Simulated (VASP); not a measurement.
# ZnS (F-43m) in VASP: notebook

The runs below take ZnS through single point, relaxation of cell and atoms, with PBE, r2SCAN, PBE+D3(BJ).

Program: VASP 6.6.1. These are calculated values, not measurements. Logs are shortened: lines on timing, memory, paths and dates and some standing lists are left out, and cuts for length are marked.

**The experiment to reproduce.**

“Electronic, vibrational, and thermodynamic properties of ZnS (zincblende and rocksalt structure)”, 2009, arxiv:0911.5022 quotes, for a bulk crystal of ZnS at 19 K: band gap 3.85 eV (direct).

The runs below are set against these values where they give the same quantity.

### 1 The cell of the first run

Symmetry: F-43m, No. 216, cubic system. The conventional cell has a = 5.443 Å, b = 5.443 Å, c = 5.443 Å, α = 90.00°, β = 90.00°, γ = 90.00°. Within 3.1 Å of Zn (site symmetry -43m) lie 4 S at 2.36 Å. S (site symmetry -43m) has 4 Zn at 2.36 Å within 3.1 Å.

### 2 Single point, PBE

INCAR reads:

```
  PREC = Accurate
  ENCUT = 500
  EDIFF = 1E-6
  ISMEAR = 0
  SIGMA = 0.01
  LREAL = False
  LASPH = True
  NELM = 120
  ALGO = Normal
  ISIF = 2
  LWAVE = False
  LCHARG = False
  GGA = PE
  NBANDS = 16
  GGA_COMPAT = False
```

KPOINTS reads:

```
regular mesh
0
Gamma
  7 7 7
```

POSCAR reads:

```
ZnS
1.0
    0.0000000000      2.7213996825      2.7213996825
    2.7213996825      0.0000000000      2.7213996825
    2.7213996825      2.7213996825      0.0000000000
Zn S
1 1
Direct
    0.2500000000      0.2500000000      0.2500000000
    0.0000000000      0.0000000000      0.0000000000
```

Potentials or basis: VASP PAW PBE potentials, release 64 (Zn, S).

Launch:

```bash
$ cat potpaw_PBE.64/Zn/POTCAR potpaw_PBE.64/S/POTCAR > POTCAR
$ mpirun -np 1 vasp_std > vasp.out
```

OUTCAR:

```text
PREC = Accurate
   ENCUT = 500
   EDIFF = 1E-6
   ISMEAR = 0
   LREAL = False
   LASPH = True
   NELM = 120
   ISIF = 2
   GGA = PE

 ion  position               nearest neighbor table
   1  0.250  0.250  0.250-   2 2.36   2 2.36   2 2.36   2 2.36
   2  0.000  0.000  0.000-   1 2.36   1 2.36   1 2.36   1 2.36

  LATTYP: Found a face centered cubic cell.
 ALAT       =     5.4427993650

  Lattice vectors:

 A1 = (   0.0000000000,   2.7213996825,   2.7213996825)
 A2 = (   2.7213996825,   0.0000000000,   2.7213996825)
 A3 = (   2.7213996825,   2.7213996825,   0.0000000000)

Analysis of symmetry for initial positions (statically):
=====================================================================
 Subroutine PRICEL returns:
 Original cell was already a primitive cell.

 Routine SETGRP: Setting up the symmetry group for a
 face centered cubic supercell.

 Subroutine GETGRP returns: Found 24 space group operations
 (whereof 24 operations were pure point group operations)
 out of a pool of 48 trial point group operations.

The static configuration has the point symmetry T_d .

Analysis of symmetry for dynamics (positions and initial velocities):
=====================================================================
 Subroutine PRICEL returns:
 Original cell was already a primitive cell.

 Routine SETGRP: Setting up the symmetry group for a
 face centered cubic supercell.

 Subroutine GETGRP returns: Found 24 space group operations
 (whereof 24 operations were pure point group operations)
 out of a pool of 48 trial point group operations.

The dynamic configuration has the point symmetry T_d .

 Subroutine INISYM returns: Found 24 space group operations
 (whereof 24 operations are pure point group operations),
 and found     1 'primitive' translations

----------------------------------------------------------------------------------------

                                     Primitive cell

  volume of cell :      40.3095

  direct lattice vectors                    reciprocal lattice vectors
     0.000000000  2.721399682  2.721399682    -0.183728984  0.183728984  0.183728984
     2.721399682  0.000000000  2.721399682     0.183728984 -0.183728984  0.183728984
     2.721399682  2.721399682  0.000000000     0.183728984  0.183728984 -0.183728984

  length of vectors
     3.848640340  3.848640340  3.848640340     0.318227936  0.318227936  0.318227936

  position of ions in fractional coordinates (direct lattice)
     0.250000000  0.250000000  0.250000000
[... 72 lines left out ...]
   NELM   =    120;   NELMIN=  2; NELMDL= -5     # of ELM steps
   EDIFF  = 0.1E-05   stopping-criterion for ELM
   LREAL  =      F    real-space projection
   EDIFFG = 0.1E-04   stopping-criterion for IOM
   NSW    =      0    number of steps for IOM
   IBRION =     -1    ionic relax: 0-MD 1-quasi-New 2-CG
   NFREE  =      0    steps in history (QN), initial steepest desc. (CG)
   ISIF   =      2    stress and relaxation
   ISYM   =      2    0-nonsym 1-usesym 2-fastsym
   POTIM  = 0.5000    time-step for ionic-motion
   TEBEG  =    0.0;   TEEND  =   0.0 temperature during run
   PSTRESS=    0.0 pullay stress
   NELECT =      18.0000    total number of electrons
   NUPDOWN=      -1.0000    fix difference up-down
   EMIN   =  10.00;   EMAX   =-10.00  energy-range for DOS
   EFERMI =   0.00;   METHOD = LEGACY
   ISMEAR =     0;   SIGMA  =   0.01  broadening in eV -4-tet -1-fermi 0-gaus
   EFERMI_NEDOS =   21; number of points for ismear=-14 and -15
   IALGO  =     38    algorithm
   IMIX   =      4    mixing-type and parameters
     AMIX     =   0.40;   BMIX     =  1.00
     AMIX_MAG =   1.60;   BMIX_MAG =  1.00
  volume/ion in A,a.u.               =      20.15       136.01
  Fermi-wavevector in a.u.,A,eV,Ry     =   1.251305  2.364624 21.303531  1.565765
  Thomas-Fermi vector in A             =   2.385259
   LORBIT       =      0    0 simple, 1 ext, 2 COOP (PROOUT), +10 PAW based schemes
   GGA     = PE    functional components
   LHFCALC =     F    Hartree Fock is set to
   AEXX    =    0.0000 exact exchange contribution
   IVDW    =     0    specifies the selected vdW correction
   LEPSILON=     F    determine dielectric tensor
   LRPA    =     F    only Hartree local field effects (RPA)
 non-spin polarized calculation
 Gauss-broadening in eV      SIGMA  =   0.01
  energy-cutoff  :      500.00
  volume of cell :       40.31
 maximum number of plane-waves:      1032
   NGX = 13   NGY = 13   NGZ = 13

 number of electron      17.9999988 magnetization

 Free energy of the ion-electron system (eV)
  ---------------------------------------------------
  ext. energy  EPLUGINS =         0.00000000
  ---------------------------------------------------
  free energy    TOTEN  =        -6.85145880 eV

  energy without entropy =       -6.85145880  energy(sigma->0) =       -6.85145880

 E-fermi :   1.9662     XC(G=0):  -9.5293

 val. band max:        1.9102082320   @ k =   0.0000   0.0000   0.0000
 cond. band min:       3.9301034900   @ k =   0.0000   0.0000   0.0000
 fundamental gap:      2.0198952580
 Fermi energy:         1.9661799104

 k-point     1 :       0.0000    0.0000    0.0000
  band No.  band energies     occupation
      1     -11.0829      2.00000
      2      -4.3470      2.00000
      3      -4.3470      2.00000
      4      -4.3470      2.00000
      5      -3.8741      2.00000
      6      -3.8741      2.00000
[... 357 lines left out ...]
      3      -4.0970      2.00000
      4      -3.9318      2.00000
      5      -3.8851      2.00000
      6      -3.5275      2.00000
[... 8 lines left out ...]
     15      15.0203      0.00000
     16      17.1036      0.00000

------------------------ aborting loop because EDIFF is reached ----------------------------------------

  FORCE on cell =-STRESS in cart. coord.  units (eV):
  Direction    XX          YY          ZZ          XY          YZ          ZX
  --------------------------------------------------------------------------------------
  -------------------------------------------------------------------------------------
  Total        0.0434993      0.0434993      0.0434993      0.0000000      0.0000000      0.0000000
  in kB        1.7289626      1.7289626      1.7289626      0.0000000      0.0000000      0.0000000
  external PRESSURE =       1.7289626 kB  Pullay stress =       0.0000000 kB

 VOLUME and BASIS-vectors are now :
 -----------------------------------------------------------------------------
  energy-cutoff  :      500.00
  volume of cell :       40.31
      direct lattice vectors                 reciprocal lattice vectors
     0.000000000  2.721399682  2.721399682    -0.183728984  0.183728984  0.183728984
     2.721399682  0.000000000  2.721399682     0.183728984 -0.183728984  0.183728984
     2.721399682  2.721399682  0.000000000     0.183728984  0.183728984 -0.183728984

 POSITION                                       TOTAL-FORCE (eV/Angst)
 -----------------------------------------------------------------------------------
      1.36070      1.36070      1.36070         0.000000      0.000000      0.000000
      0.00000      0.00000      0.00000        -0.000000     -0.000000     -0.000000
 -----------------------------------------------------------------------------------
    total drift:                               -0.000000     -0.000000     -0.000000

  FREE ENERGIE OF THE ION-ELECTRON SYSTEM (eV)
  ---------------------------------------------------
  free  energy   TOTEN  =        -6.8514587982 eV

  energy  without entropy=       -6.8514587982  energy(sigma->0) =       -6.85145880
```

It took 9.8 s on 1 thread of Intel Xeon (Emerald Rapids), shared host; peak memory 0.16 GiB.

Results:

```yaml
Free_energy: -6.8515 eV
Pressure: 0.2 GPa
Band_gap_on_the_k_mesh: 2.02 eV
```

### 3 Relaxation of cell and atoms, r2SCAN

This run uses another cell than the first one, of 19.73 Å³/atom.

POSCAR reads:

```
ZnS
1.0
    0.0000000000      2.7020000000      2.7020000000
    2.7020000000      0.0000000000      2.7020000000
    2.7020000000      2.7020000000      0.0000000000
Zn S
1 1
Direct
    0.2500000000      0.2500000000      0.2500000000
    0.0000000000      0.0000000000      0.0000000000
```

INCAR.step1 reads:

```
SYSTEM = ZnS
PREC     = Accurate       ! precision mode
ENCUT    = 550            ! plane-wave cutoff, eV
ISMEAR   = 0              ! smearing method
SIGMA    = 0.01           ! smearing width, eV
LREAL    = .FALSE.        ! projectors in reciprocal space
LASPH    = .TRUE.         ! aspherical terms in the spheres
NELM     = 120            ! most SCF steps
GGA      = PE             ! functional
ALGO     = Normal         ! electronic algorithm
EDIFF    = 1E-5           ! SCF threshold, eV
LWAVE    = .TRUE.         ! write WAVECAR
LCHARG   = .FALSE.        ! write CHGCAR
GGA_COMPAT= .FALSE.      
IBRION   = 2              ! ionic algorithm
ISIF     = 3              ! what is computed and relaxed
EDIFFG   = -0.005         ! ionic threshold
NELMIN   = 4            
NSW      = 100            ! ionic steps
```

INCAR.step2 reads:

```
SYSTEM = ZnS
PREC     = Accurate       ! precision mode
ENCUT    = 550            ! plane-wave cutoff, eV
EDIFF    = 1E-7           ! SCF threshold, eV
ISMEAR   = 0              ! smearing method
SIGMA    = 0.01           ! smearing width, eV
LREAL    = .FALSE.        ! projectors in reciprocal space
LASPH    = .TRUE.         ! aspherical terms in the spheres
NELM     = 120            ! most SCF steps
ALGO     = Normal         ! electronic algorithm
ISIF     = 3              ! what is computed and relaxed
LWAVE    = .FALSE.        ! write WAVECAR
LCHARG   = .FALSE.        ! write CHGCAR
METAGGA  = R2SCAN         ! meta-GGA
LMIXTAU  = .TRUE.       
IBRION   = 2              ! ionic algorithm
NSW      = 80             ! ionic steps
EDIFFG   = -0.01          ! ionic threshold
ISTART   = 1            
GGA_COMPAT= .FALSE.      
NELMIN   = 4
```

KPOINTS reads:

```
Automatic mesh
0
G
  7 7 7
  0 0 0
```

Potentials or basis: VASP PAW PBE potentials, release 64 (Zn, S).

Launch:

```bash
$ cat potpaw_PBE.64/Zn/POTCAR potpaw_PBE.64/S/POTCAR > POTCAR
$ cp INCAR.step1 INCAR
$ mpirun -np 1 vasp_std > vasp.out
$ cp INCAR.step2 INCAR
$ mpirun -np 1 vasp_std > vasp.out
```

It took 3.3 min on 1 thread of Intel Xeon 8481C, shared host; peak memory 0.18 GiB.

It converged, with:

| Quantity | Value |
| --- | --- |
| Free energy | -18.8660 eV |
| Relaxed volume | 19.55 Å³/atom |
| Relaxed cell | a = 3.810 Å, b = 3.810 Å, c = 3.810 Å, α = 60.00°, β = 60.00°, γ = 60.00° |
| Space group after relaxing (to 0.1 Å) | F-43m (No. 216) |
| Energy gained by relaxing | 0.4 meV/atom |
| Ionic steps | 3 |
| Pressure after relaxing | 0.1 GPa |
| Band gap on the k mesh | 2.72 eV |

The path:
```csv
step,energy change (eV),largest force (eV/Å),pressure (GPa),volume (Å³)
1,0.0000,0.0000,-0.60,39.45
2,-0.0008,0.0000,0.22,39.03
3,-0.0008,0.0000,0.07,39.10
```

Final structure:
```
Zn S
1.0
     0.00000    2.69398    2.69398
     2.69398    0.00000    2.69398
     2.69398    2.69398    0.00000
Zn S
1 1
Direct
  0.25000 0.25000 0.25000
  0.00000 0.00000 0.00000
```

Levels at points of the mesh, in eV from the valence-band top:
```csv
k point,band 6,band 7,band 8,band 9,band 10,band 11,band 12,band 13
"(0.00, 0.00, 0.00)",-5.98,0.00,0.00,0.00,2.72,6.90,6.90,6.90
```

Caveat: the PAW data sets were made with another functional, which shifts forces and pressure a little. r2SCAN opens gaps a little over a GGA but as a rule still falls short of measured ones.

### 4 Single point, PBE+D3(BJ)

This run uses another cell than the first one, of 19.41 Å³/atom.

Changes to INCAR since step 2:

```diff
@@ -11,4 +11,7 @@
   LWAVE = False
-  LCHARG = False
+  LCHARG = True
   GGA = PE
+  IVDW = 12
+  LELF = True
+  LVHAR = True
   NBANDS = 16
```

KPOINTS reads:

```
regular mesh
0
Gamma
  7 7 7
```

POSCAR reads:

```
ZnS
1.0
    0.0000000000      2.6876467875      2.6876467875
    2.6876467875      0.0000000000      2.6876467875
    2.6876467875      2.6876467875      0.0000000000
Zn S
1 1
Direct
    0.2500000000      0.2500000000      0.2500000000
    0.0000000000      0.0000000000      0.0000000000
```

Potentials or basis: VASP PAW PBE potentials, release 64 (Zn, S).

Launch:

```bash
$ cat potpaw_PBE.64/Zn/POTCAR potpaw_PBE.64/S/POTCAR > POTCAR
$ mpirun -np 1 vasp_std > vasp.out
```

OUTCAR:

```text
PREC = Accurate
   ENCUT = 500
   EDIFF = 1E-6
   ISMEAR = 0
   LREAL = False
   LASPH = True
   NELM = 120
   ISIF = 2
   GGA = PE
   IVDW = 12
 IVDW          = 12

 ion  position               nearest neighbor table
   1  0.250  0.250  0.250-   2 2.33   2 2.33   2 2.33   2 2.33
   2  0.000  0.000  0.000-   1 2.33   1 2.33   1 2.33   1 2.33

  LATTYP: Found a face centered cubic cell.
 ALAT       =     5.3752935750

  Lattice vectors:

 A1 = (   0.0000000000,   2.6876467875,   2.6876467875)
 A2 = (   2.6876467875,   0.0000000000,   2.6876467875)
 A3 = (   2.6876467875,   2.6876467875,   0.0000000000)

Analysis of symmetry for initial positions (statically):
=====================================================================
 Subroutine PRICEL returns:
 Original cell was already a primitive cell.

 Routine SETGRP: Setting up the symmetry group for a
 face centered cubic supercell.

 Subroutine GETGRP returns: Found 24 space group operations
 (whereof 24 operations were pure point group operations)
 out of a pool of 48 trial point group operations.

The static configuration has the point symmetry T_d .

Analysis of symmetry for dynamics (positions and initial velocities):
[... 156 lines left out ...]
 val. band max:        2.2580147724   @ k =   0.0000   0.0000   0.0000
 cond. band min:       4.4422933137   @ k =   0.0000   0.0000   0.0000
 fundamental gap:      2.1842785413
 Fermi energy:         2.3085195585

 k-point     1 :       0.0000    0.0000    0.0000
  band No.  band energies     occupation
      1     -10.9951      2.00000
      2      -4.1467      2.00000
      3      -4.1467      2.00000
      4      -4.1467      2.00000
      5      -3.6294      2.00000
      6      -3.6294      2.00000
[... 357 lines left out ...]
      3      -3.8747      2.00000
      4      -3.6954      2.00000
      5      -3.6448      2.00000
      6      -3.2526      2.00000
[... 8 lines left out ...]
     15      15.5047      0.00000
     16      17.6961      0.00000

------------------------ aborting loop because EDIFF is reached ----------------------------------------

 Edisp (eV)   -0.62733

 E8    (eV) :    -0.2468

  FORCE on cell =-STRESS in cart. coord.  units (eV):
  Direction    XX          YY          ZZ          XY          YZ          ZX
  --------------------------------------------------------------------------------------
  -------------------------------------------------------------------------------------
  Total       0.04542     0.04542     0.04542     0.00000    -0.00000    -0.00000
  in kB       1.87402     1.87402     1.87402     0.00000    -0.00000    -0.00000
  external pressure =        1.87 kB  Pullay stress =        0.00 kB

 VOLUME and BASIS-vectors are now :
 -----------------------------------------------------------------------------
  energy-cutoff  :      500.00
  volume of cell :       38.83
      direct lattice vectors                 reciprocal lattice vectors
     0.000000000  2.687646787  2.687646787    -0.186036351  0.186036351  0.186036351
     2.687646787  0.000000000  2.687646787     0.186036351 -0.186036351  0.186036351
     2.687646787  2.687646787  0.000000000     0.186036351  0.186036351 -0.186036351

 POSITION                                       TOTAL-FORCE (eV/Angst)
 -----------------------------------------------------------------------------------
      1.34382      1.34382      1.34382        -0.000000     -0.000000     -0.000000
      0.00000      0.00000      0.00000         0.000000      0.000000      0.000000
 -----------------------------------------------------------------------------------
    total drift:                               -0.000001     -0.000001     -0.000001

  FREE ENERGIE OF THE ION-ELECTRON SYSTEM (eV)
  ---------------------------------------------------
  free  energy   TOTEN  =        -7.4640759102 eV

  energy  without entropy=       -7.4640759102  energy(sigma->0) =       -7.46407591
```

OSZICAR:

```text
N       E                     dE             d eps       ncg     rms          rms(c)
DAV:   1     0.810487196253E+02    0.81049E+02   -0.83927E+03   640   0.129E+03
DAV:   2    -0.233311553336E+01   -0.83382E+02   -0.77829E+02   728   0.248E+02
DAV:   3    -0.721687015344E+01   -0.48838E+01   -0.48636E+01   752   0.578E+01
DAV:   4    -0.726468257384E+01   -0.47812E-01   -0.47793E-01   792   0.615E+00
DAV:   5    -0.726515605815E+01   -0.47348E-03   -0.47348E-03   800   0.585E-01    0.707E+00
DAV:   6    -0.685760093438E+01    0.40756E+00   -0.73126E-01   968   0.302E+01    0.552E+00
DAV:   7    -0.683704828256E+01    0.20553E-01   -0.26154E-01   760   0.457E+00    0.279E+00
DAV:   8    -0.683635703763E+01    0.69124E-03   -0.51759E-03   840   0.874E-01    0.739E-01
DAV:   9    -0.683659013542E+01   -0.23310E-03   -0.12461E-03   760   0.278E-01    0.963E-02
DAV:  10    -0.683675809430E+01   -0.16796E-03   -0.22727E-04   784   0.121E-01    0.449E-02
DAV:  11    -0.683674965041E+01    0.84439E-05   -0.31189E-05   752   0.586E-02    0.765E-03
DAV:  12    -0.683674995539E+01   -0.30498E-06   -0.32467E-06   808   0.176E-02
   1 F= -.74640759E+01 E0= -.74640759E+01  d E =-.412586E-15
```

stdout:

```text
POSCAR found type information on POSCAR ZnS
 POSCAR found :  2 types and       2 ions
 scaLAPACK will be used
 LDA part: xc-table for (Slater+PW92), standard interpolation
 POSCAR, INCAR and KPOINTS ok, starting setup
 FFT: planning ... GRIDC
 FFT: planning ... GRID_SOFT
 FFT: planning ... GRID
 WAVECAR not read
 entering main loop
```

It took 10 s on 1 thread of Intel Xeon 8481C, shared host; peak memory 0.16 GiB.

Results:

| Item | Value |
| --- | --- |
| Free energy | -7.4641 eV |
| Pressure | 0.2 GPa |
| Band gap on the k mesh | 2.18 eV |
| Dispersion energy per atom | -0.314 eV |

Levels at points of the mesh, in eV from the valence-band top:
| k point | band 5 | band 6 | band 7 | band 8 | band 9 | band 10 | band 11 | band 12 | band 13 | band 14 |
| --- | --- | --- | --- | --- | --- | --- | --- | --- | --- | --- |
| (0.00, 0.00, 0.00) | -5.89 | -5.89 | 0.00 | 0.00 | 0.00 | 2.18 | 6.38 | 6.38 | 6.38 | 11.78 |

### 5 Overview

| task | level | cell | cutoff (eV) | gap on the mesh (eV) | pressure (GPa) |
| --- | --- | --- | --- | --- | --- |
| single point | PBE | a = 3.849 Å, angles 60.0°, 2 atoms | 500 | 2.02 | 0.2 |
| relaxation of cell and atoms | r2SCAN | relaxed from a = 3.821 Å, angles 60.0°, 2 atoms | 550 | 2.72 | 0.1 |
| single point | PBE+D3(BJ) | a = 3.801 Å, angles 60.0°, 2 atoms | 500 | 2.18 | 0.2 |

Alike in all rows: potentials or basis VASP PAW PBE potentials, release 64 (Zn, S); no spin polarisation; k mesh 7 × 7 × 7; smearing gaussian 0.01 eV.

Caveats: the PAW data sets were made with another functional, which shifts forces and pressure a little (at least some runs).

Absolute energies hang on the potentials; compare differences alone.

### 6 Against experiment

Step 2. Measured gap of ZnS: 3.85 eV (direct; 19 K; quoted in “Electronic, vibrational, and thermodynamic properties of ZnS (zincblende and rocksalt structure)”, 2009, arxiv:0911.5022). This calculation gives 2.02 eV (-1.83 eV). The value is that of PBE, without temperature or zero-point motion. Semilocal functionals fall short of measured gaps as a rule.

Step 4. A measured gap of ZnS is 3.85 eV (direct; 19 K; quoted in “Electronic, vibrational, and thermodynamic properties of ZnS (zincblende and rocksalt structure)”, 2009, arxiv:0911.5022); the calculated 2.18 eV misses it by -1.67 eV. The value is that of PBE+D3(BJ), without temperature or zero-point motion. Semilocal functionals fall short of measured gaps as a rule.
